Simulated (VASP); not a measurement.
Write the native input for VASP 6.6.1 that does the following.

```yaml
Task: relaxation of cell and atoms
Functional: PBEsol
Potentials_or_basis: VASP PAW PBE potentials, release 64 (Hf_pv)
Cutoff: 500 eV
k_mesh: 18 × 18 × 18
Occupations: gaussian, width 0.1 eV
Spin: no spin polarisation
Target_pressure: 75 GPa
Dipole_correction: no
Further_INCAR_settings: ALGO = Normal; EDIFF = 1e-07; IBRION = 2; EDIFFG = -0.004; NSW = 70; ISIF = 3
```

The structure of Hf lies in POSCAR:

```
Hf
1.0
   -1.5829568800      1.5829568800      1.5829568800
    1.5829568800     -1.5829568800      1.5829568800
    1.5829568800      1.5829568800     -1.5829568800
Hf
1
Direct
    0.0000000000      0.0000000000      0.0000000000
```

This isn't the form of Hf at room conditions, which is hcp.

These files were run (other wordings do the same):

INCAR

```
ALGO = Normal
EDIFF = 1E-7
EDIFFG = -0.004
ENCUT = 500
GGA = PS
GGA_COMPAT = F
IBRION = 2
ISIF = 3
ISMEAR = 0
LASPH = T
LCHARG = F
LREAL = F
LWAVE = F
NELM = 120
NELMIN = 4
NSW = 70
PREC = Accurate
PSTRESS = 750.0
SIGMA = 0.1
```

KPOINTS

```
k-points
0
Gamma
  18 18 18
```

Potentials or basis: VASP PAW PBE potentials, release 64 (Hf_pv).

Launch:

```console
$ cat potpaw_PBE.64/Hf_pv/POTCAR > POTCAR
$ mpirun -np 1 vasp_std > vasp.out
```

It gave:

```
Relaxed volume                                             : 14.57 Å³/atom
Relaxed cell                                               : a = 2.665 Å, b = 2.665 Å, c = 2.665 Å, α = 109.47°, β = 109.47°, γ = 109.47°
Space group after relaxing (to 0.1 Å)                      : Im-3m (No. 229)
Energy change on relaxing (the run minimises the enthalpy) : +500.3 meV/atom
Ionic steps                                                : 5
Pressure after relaxing                                    : 75.0 GPa
Band gap on the k mesh                                     : zero (bands 5 and 6 overlap by 2.89 eV)
```

Caveat: the cell is relaxed towards a set pressure, so the run minimises the enthalpy, not the energy; the PAW data sets were made with another functional, which shifts forces and pressure a little; spin-orbit coupling is left out, which moves the levels of the heavy elements.

Wall time 59 s on 1 thread of Intel(R) Xeon(R) Processor (Emerald Rapids) (shared host), peak memory 0.16 GiB.
